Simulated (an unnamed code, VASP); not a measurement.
**Two plane-wave programs on NaI**

```
Na I
1.0
     0.00000    3.22972    3.22972
     3.22972    0.00000    3.22972
     3.22972    3.22972    0.00000
Na I
1 1
Direct
  0.00000 0.00000 0.00000
  0.50000 0.50000 0.50000
```

Alike in both runs: task single point; functional PBE; k mesh 8 × 8 × 8; occupations fermi-dirac, width 0.02 eV; no spin polarisation.

|  | VASP | unnamed code |
| --- | --- | --- |
| version | VASP 6.6.1 | unnamed code |
| potentials or method | VASP PAW PBE potentials, release 64 (Na_pv, I) | plane waves, PAW |
| plane-wave cutoff (eV) | 520 | 420 |
| valence electrons in the cell | 14 | 26 |

|  | VASP | unnamed code | unnamed code less VASP |
| --- | --- | --- | --- |
| gap on the k mesh at the Fermi level (eV) | 3.66 | 3.66 | +0.004 |
| pressure (GPa) | 0.6 | 0.5 | -0.03 |

VASP's potentials hold 14 valence electrons a cell and the unnamed code's 26, so a difference there can come from the potentials and not from the codes.

Spin-orbit coupling is off throughout.

Run times:

- unnamed code: 2.3 s of wall time on 2 threads of an Arm Neoverse V1, started by `dft run input.yaml --threads 2 --pin off --max-ram 2211MiB --backend cpu --events-out ev --progress --plain --runs-dir out`.

Each run was timed once on a shared host, so it is rough. A time includes anything else that the run computed. The unnamed code was a development build. These times show the scale of the cost.
